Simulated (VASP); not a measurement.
# TaSi2 (P6_422) in VASP: a series of runs

The runs below take TaSi2 through single point, relaxation of cell and atoms, with LDA.

All numbers are computed with VASP 6.6.1; they aren't measurements. Logs are shortened: lines on timing, memory, paths and dates and some standing lists are left out, and cuts for length are marked.

### Step 1. The cell of the first run

It takes space group P6_422 (No. 181, hexagonal). The conventional cell has a = 4.733 Å, b = 4.733 Å, c = 6.518 Å, α = 90.00°, β = 90.00°, γ = 120.00°. Within 3.4 Å of Ta (site symmetry 222) lie 10 Si at 2.58 to 2.79 Å and 4 Ta at 3.21 Å. Si (site symmetry 2) has 9 Si at 2.54 to 3.29 Å and 5 Ta at 2.58 to 2.79 Å within 3.3 Å.

### Step 2. Single point, LDA

Contents of INCAR:

```
SYSTEM = TaSi2
PREC = Accurate ; ENCUT = 500
EDIFF = 1E-6 ; ISMEAR = 0
SIGMA = 0.1 ; LREAL = .FALSE.
LASPH = .TRUE. ; NELM = 120
ALGO = Normal ; ISIF = 2
LWAVE = .FALSE. ; LCHARG = .FALSE.
GGA = CA ; NBANDS = 38
GGA_COMPAT = .FALSE.
```

Contents of KPOINTS:

```
regular mesh
0
G
  9 9 6
  0 0 0
```

Contents of POSCAR:

```
TaSi2
1.0
    4.7329651239      0.0000000029      0.0000000000
   -2.3664825644      4.0988680311      0.0000000000
    0.0000000000      0.0000000000      6.5182378998
Ta Si
3 6
Direct
    0.0000000000      0.5000000000      0.3333333333
    0.5000000000      0.5000000000      0.6666666667
    0.5000000000      0.0000000000      0.0000000000
    0.8406567145      0.6813134290      0.0000000000
    0.1593432855      0.8406567145      0.6666666667
    0.6813134290      0.8406567145      0.3333333333
    0.1593432855      0.3186865710      0.0000000000
    0.8406567145      0.1593432855      0.6666666667
    0.3186865710      0.1593432855      0.3333333333
```

Potentials or basis: VASP PAW LDA potentials, release 64 (Ta_pv, Si).

Started as:

```bash
cat potpaw_LDA.64/Ta_pv/POTCAR potpaw_LDA.64/Si/POTCAR > POTCAR
mpirun -np 1 vasp_std > vasp.out
```

OUTCAR:

```text
SYSTEM = TaSi2
   PREC = Accurate
   ENCUT = 500
   EDIFF = 1E-6
   ISMEAR = 0
   LREAL = .FALSE.
   LASPH = .TRUE.
   NELM = 120
   ISIF = 2
   GGA = CA

 ion  position               nearest neighbor table
   1  0.000  0.500  0.333-   4 2.58   7 2.58   5 2.58   8 2.58   6 2.70   9 2.70   9 2.70   6 2.70
                             6 2.79   9 2.79   3 3.21   3 3.21   2 3.21   2 3.21
   2  0.500  0.500  0.667-   4 2.58   7 2.58   6 2.58   9 2.58   8 2.70   5 2.70   5 2.70   8 2.70
                             8 2.79   5 2.79   3 3.21   3 3.21   1 3.21   1 3.21
   3  0.500  0.000  0.000-   6 2.58   9 2.58   8 2.58   5 2.58   4 2.70   7 2.70   7 2.70   4 2.70
                             7 2.79   4 2.79   2 3.21   2 3.21   1 3.21   1 3.21
   4  0.841  0.681  0.000-   6 2.54   5 2.54   1 2.58   2 2.58   7 2.61   3 2.70   3 2.70   3 2.79
                             7 2.79   7 2.79   8 3.14   9 3.14
   5  0.159  0.841  0.667-   4 2.54   9 2.54   3 2.58   1 2.58   8 2.61   2 2.70   2 2.70   2 2.79
                             8 2.79   8 2.79   7 3.14   6 3.14
   6  0.681  0.841  0.333-   4 2.54   8 2.54   3 2.58   2 2.58   9 2.61   1 2.70   1 2.70   1 2.79
                             9 2.79   9 2.79   7 3.14   5 3.14
   7  0.159  0.319  0.000-   9 2.54   8 2.54   1 2.58   2 2.58   4 2.61   3 2.70   3 2.70   3 2.79
                             4 2.79   4 2.79   5 3.14   6 3.14
   8  0.841  0.159  0.667-   7 2.54   6 2.54   3 2.58   1 2.58   5 2.61   2 2.70   2 2.70   2 2.79
                             5 2.79   5 2.79   4 3.14   9 3.14
   9  0.319  0.159  0.333-   7 2.54   5 2.54   3 2.58   2 2.58   6 2.61   1 2.70   1 2.70   1 2.79
                             6 2.79   6 2.79   4 3.14   8 3.14

  LATTYP: Found a hexagonal cell.
 ALAT       =     4.7329651239
 C/A-ratio  =     1.3771996474

  Lattice vectors:

 A1 = (   4.7329651239,   0.0000000029,   0.0000000000)
 A2 = (  -2.3664825644,   4.0988680311,   0.0000000000)
 A3 = (   0.0000000000,   0.0000000000,   6.5182378998)

Analysis of symmetry for initial positions (statically):
=====================================================================
 Subroutine PRICEL returns:
 Original cell was already a primitive cell.

 Routine SETGRP: Setting up the symmetry group for a
 hexagonal supercell.

 Subroutine GETGRP returns: Found 12 space group operations
 (whereof  4 operations were pure point group operations)
 out of a pool of 24 trial point group operations.

The static configuration has the point symmetry D_2 .
 The point group associated with its full space group is D_6 .

Analysis of symmetry for dynamics (positions and initial velocities):
=====================================================================
 Subroutine PRICEL returns:
 Original cell was already a primitive cell.

 Routine SETGRP: Setting up the symmetry group for a
 hexagonal supercell.

 Subroutine GETGRP returns: Found 12 space group operations
 (whereof  4 operations were pure point group operations)
 out of a pool of 24 trial point group operations.

The dynamic configuration has the point symmetry D_2 .
 The point group associated with its full space group is D_6 .

 Subroutine INISYM returns: Found 12 space group operations
 (whereof  4 operations are pure point group operations),
 and found     1 'primitive' translations

----------------------------------------------------------------------------------------

                                     Primitive cell

  volume of cell :     126.4525

  direct lattice vectors                    reciprocal lattice vectors
     4.732965124  0.000000003  0.000000000     0.211284041  0.121984898  0.000000000
    -2.366482564  4.098868031  0.000000000    -0.000000000  0.243969797  0.000000000
     0.000000000  0.000000000  6.518237900     0.000000000  0.000000000  0.153415695

  length of vectors
     4.732965124  4.732965124  6.518237900     0.243969797  0.243969797  0.153415695

  position of ions in fractional coordinates (direct lattice)
     0.000000000  0.500000000  0.333333333
     0.500000000  0.500000000  0.666666667
     0.500000000  0.000000000  0.000000000
     0.840656714  0.681313429  0.000000000
     0.159343286  0.840656714  0.666666667
     0.681313429  0.840656714  0.333333333
     0.159343286  0.318686571  0.000000000
     0.840656714  0.159343286  0.666666667
     0.318686571  0.159343286  0.333333333

  ion indices of the primitive-cell ions
   primitive index   ion index
                 1           1
                 2           2
                 3           3
                 4           4
                 5           5
                 6           6
                 7           7
                 8           8
                 9           9

----------------------------------------------------------------------------------------

 KPOINTS: regular mesh

Automatic generation of k-mesh.
 Grid dimensions read from file:
 generate k-points for:    9    9    6

 Generating k-lattice:

  Cartesian coordinates                     Fractional coordinates (reciprocal lattice)
     0.023476005  0.013553878  0.000000000     0.111111111  0.000000000  0.000000000
    -0.000000000  0.027107755  0.000000000     0.000000000  0.111111111  0.000000000
     0.000000000  0.000000000  0.025569283     0.000000000  0.000000000  0.166666667

  Length of vectors
     0.027107755  0.027107755  0.025569283

  Shift w.r.t. Gamma in fractional coordinates (k-lattice)
     0.000000000  0.000000000  0.000000000

 Subroutine IBZKPT returns following result:
 ===========================================

 Found     48 irreducible k-points:

 Following reciprocal coordinates:
            Coordinates               Weight
  0.000000  0.000000  0.000000      1.000000
  0.111111  0.000000  0.000000      6.000000
  0.222222  0.000000  0.000000      6.000000
  0.333333  0.000000  0.000000      6.000000
  0.444444  0.000000  0.000000      6.000000
  0.111111  0.111111  0.000000      6.000000
[... 16 lines left out ...]
  0.333333  0.222222  0.166667     24.000000
  0.333333  0.333333  0.166667      4.000000
 [... further k-points ...]
   k-points           NKPTS =     48   k-points in BZ     NKDIM =     48   number of bands    NBANDS=     38
   number of dos      NEDOS =    301   number of ions     NIONS =      9
   total plane-waves  NPLWV =  62208
   dimension x,y,z NGX =    36 NGY =   36 NGZ =   48
   dimension x,y,z NGXF=    72 NGYF=   72 NGZF=   96
   ions per type =               3   6
   NGX,Y,Z   is equivalent  to a cutoff of  12.65, 12.65, 12.24 a.u.
   NGXF,Y,Z  is equivalent  to a cutoff of  25.29, 25.29, 24.48 a.u.
 SYSTEM =  TaSi2
   PREC   = accura    normal or accurate (medium, high low for compatibility)
   ISTART =      0    job   : 0-new  1-cont  2-samecut
   ICHARG =      2    charge: 1-file 2-atom 10-const
   ISPIN  =      1    spin polarized calculation?
   LNONCOLLINEAR =      F non collinear calculations
   LSORBIT =      F    spin-orbit coupling
   LASPH  =      T    aspherical Exc in radial PAW
   ENCUT  =  500.0 eV  36.75 Ry    6.06 a.u.   8.63  8.63 11.88*2*pi/ulx,y,z
   NELM   =    120;   NELMIN=  2; NELMDL= -5     # of ELM steps
   EDIFF  = 0.1E-05   stopping-criterion for ELM
   LREAL  =      F    real-space projection
   EDIFFG = 0.1E-04   stopping-criterion for IOM
   NSW    =      0    number of steps for IOM
   IBRION =     -1    ionic relax: 0-MD 1-quasi-New 2-CG
   NFREE  =      0    steps in history (QN), initial steepest desc. (CG)
   ISIF   =      2    stress and relaxation
   ISYM   =      2    0-nonsym 1-usesym 2-fastsym
   POTIM  = 0.5000    time-step for ionic-motion
   TEBEG  =    0.0;   TEEND  =   0.0 temperature during run
   PSTRESS=    0.0 pullay stress
   NELECT =      57.0000    total number of electrons
   NUPDOWN=      -1.0000    fix difference up-down
   EMIN   =  10.00;   EMAX   =-10.00  energy-range for DOS
   EFERMI =   0.00;   METHOD = LEGACY
   ISMEAR =     0;   SIGMA  =   0.10  broadening in eV -4-tet -1-fermi 0-gaus
   EFERMI_NEDOS =   21; number of points for ismear=-14 and -15
   IALGO  =     38    algorithm
   IMIX   =      4    mixing-type and parameters
     AMIX     =   0.40;   BMIX     =  1.00
     AMIX_MAG =   1.60;   BMIX_MAG =  1.00
  volume/ion in A,a.u.               =      14.05        94.82
  Fermi-wavevector in a.u.,A,eV,Ry     =   1.255232  2.372044 21.437436  1.575607
  Thomas-Fermi vector in A             =   2.388999
   LORBIT       =      0    0 simple, 1 ext, 2 COOP (PROOUT), +10 PAW based schemes
   GGA     = CA    functional components
   LHFCALC =     F    Hartree Fock is set to
   AEXX    =    0.0000 exact exchange contribution
   IVDW    =     0    specifies the selected vdW correction
   LEPSILON=     F    determine dielectric tensor
   LRPA    =     F    only Hartree local field effects (RPA)
 non-spin polarized calculation
 Gauss-broadening in eV      SIGMA  =   0.10
  energy-cutoff  :      500.00
  volume of cell :      126.45
 maximum number of plane-waves:      3228
 NGX is ok and might be reduce to    36

 number of electron      56.9999999 magnetization

 Free energy of the ion-electron system (eV)
  ---------------------------------------------------
  ext. energy  EPLUGINS =         0.00000000
  ---------------------------------------------------
  free energy    TOTEN  =       -79.34631384 eV

  energy without entropy =      -79.32427243  energy(sigma->0) =      -79.33529313

 E-fermi :   9.6354     XC(G=0): -12.3237

 val. band max:        9.6279476383   @ k =   0.3333   0.1111   0.5000
 cond. band min:       9.6456368131   @ k =   0.3333   0.2222   0.0000
 fundamental gap:      0.0176891748
 Fermi energy:         9.6354363114

 k-point     1 :       0.0000    0.0000    0.0000
  band No.  band energies     occupation
      1     -24.4880      2.00000
      2     -24.4880      2.00000
      3     -24.4808      2.00000
      4     -24.4086      2.00000
      5     -24.4086      2.00000
      6     -24.3028      2.00000
[... 30 lines left out ...]
     37      13.6570      0.00000
     38      13.8148      0.00000

 k-point     2 :       0.1111    0.0000    0.0000
  band No.  band energies     occupation
      1     -24.5067      2.00000
      2     -24.4908      2.00000
      3     -24.4634      2.00000
      4     -24.4101      2.00000
      5     -24.4072      2.00000
      6     -24.3063      2.00000
[... 30 lines left out ...]
     37      13.4879      0.00000
     38      13.6353      0.00000

 k-point     3 :       0.2222    0.0000    0.0000
  band No.  band energies     occupation
      1     -24.5258      2.00000
      2     -24.4975      2.00000
      3     -24.4490      2.00000
      4     -24.4138      2.00000
      5     -24.4025      2.00000
      6     -24.3093      2.00000
[... 30 lines left out ...]
     37      13.5594      0.00000
     38      13.6901      0.00000

 k-point     4 :       0.3333    0.0000    0.0000
  band No.  band energies     occupation
      1     -24.5394      2.00000
      2     -24.5045      2.00000
      3     -24.4420      2.00000
      4     -24.4180      2.00000
      5     -24.3963      2.00000
      6     -24.3095      2.00000
[... 30 lines left out ...]
     37      13.4736      0.00000
     38      14.0617      0.00000
[... 703 lines left out ...]
      4     -24.4054      2.00000
      5     -24.3867      2.00000
      6     -24.3314      2.00000
[... 30 lines left out ...]
     37      13.1225      0.00000
     38      13.3846      0.00000

 k-point    23 :       0.3333    0.2222    0.1667
  band No.  band energies     occupation
      1     -24.5433      2.00000
      2     -24.5108      2.00000
      3     -24.4666      2.00000
      4     -24.4038      2.00000
      5     -24.3787      2.00000
      6     -24.3368      2.00000
[... 30 lines left out ...]
     37      12.9842      0.00000
     38      13.2617      0.00000

 k-point    24 :       0.3333    0.3333    0.1667
  band No.  band energies     occupation
      1     -24.5447      2.00000
      2     -24.5082      2.00000
      3     -24.4741      2.00000
      4     -24.4011      2.00000
      5     -24.3730      2.00000
      6     -24.3431      2.00000
[... 30 lines left out ...]
     37      13.0378      0.00000
     38      13.4191      0.00000

 [... further k-points ...]

------------------------ aborting loop because EDIFF is reached ----------------------------------------

  FORCE on cell =-STRESS in cart. coord.  units (eV):
  Direction    XX          YY          ZZ          XY          YZ          ZX
  --------------------------------------------------------------------------------------
  -------------------------------------------------------------------------------------
  Total        0.4181750      0.4181750      0.5169718      0.0000000      0.0000000      0.0000000
  in kB        5.2983573      5.2983573      6.5501305      0.0000000      0.0000000      0.0000000
  external PRESSURE =       5.7156150 kB  Pullay stress =       0.0000000 kB

 VOLUME and BASIS-vectors are now :
 -----------------------------------------------------------------------------
  energy-cutoff  :      500.00
  volume of cell :      126.45
      direct lattice vectors                 reciprocal lattice vectors
     4.732965124  0.000000003  0.000000000     0.211284041  0.121984898  0.000000000
    -2.366482564  4.098868031  0.000000000    -0.000000000  0.243969797  0.000000000
     0.000000000  0.000000000  6.518237900     0.000000000  0.000000000  0.153415695

 POSITION                                       TOTAL-FORCE (eV/Angst)
 -----------------------------------------------------------------------------------
     -1.18324      2.04943      2.17275        -0.000000      0.000000     -0.000000
      1.18324      2.04943      4.34549        -0.000000      0.000000      0.000000
      2.36648      0.00000      0.00000        -0.000000      0.000000      0.000000
      2.36648      2.79261      0.00000        -0.000000      0.006764      0.000000
     -1.23523      3.44574      4.34549        -0.005858      0.003382     -0.000000
      1.23523      3.44574      2.17275         0.005858      0.003382      0.000000
     -0.00000      1.30625      0.00000         0.000000     -0.006764      0.000000
      3.60172      0.65313      4.34549         0.005858     -0.003382     -0.000000
      1.13125      0.65313      2.17275        -0.005858     -0.003382     -0.000000
 -----------------------------------------------------------------------------------
    total drift:                                0.000000     -0.000000     -0.000000

  FREE ENERGIE OF THE ION-ELECTRON SYSTEM (eV)
  ---------------------------------------------------
  free  energy   TOTEN  =       -79.3463138388 eV

  energy  without entropy=      -79.3242724264  energy(sigma->0) =      -79.33529313
```

Wall time 4.5 min (1 thread of Oxide Virtual Turin-like, shared host); peak memory 0.27 GiB.

What came out:

- Free energy: -79.3463 eV
- Pressure: 0.6 GPa
- Largest force: 0.007 eV/Å
- Band gap on the k mesh: zero (an odd number of electrons rules out a gap without spin polarisation)

Forces in eV/Å, atoms in the order of the input:
```
Ta   0.000  0.000  0.000
Ta   0.000  0.000  0.000
Ta   0.000  0.000  0.000
Si   0.000  0.007  0.000
Si  -0.006  0.003  0.000
Si   0.006  0.003  0.000
Si   0.000 -0.007  0.000
Si   0.006 -0.003  0.000
Si  -0.006 -0.003  0.000
```

Levels at points of the mesh, in eV from the Fermi level:
```
           k point  band 26  band 27  band 28  band 29  band 30  band 31  band 32  band 33
(0.00, 0.00, 0.00)    -2.38    -2.22    -2.22    -1.40     0.71     3.12     3.12     3.59
(0.00, 0.00, 0.50)    -1.89    -1.71    -1.71     1.11     1.11     2.77     2.77     3.57
```

Caveat: spin-orbit coupling is left out, which moves the levels of the heavy elements; an odd number of electrons without spin polarisation forces a metal; a magnetic or distorted state may lie lower.

(Continued in part 2 of 2.)
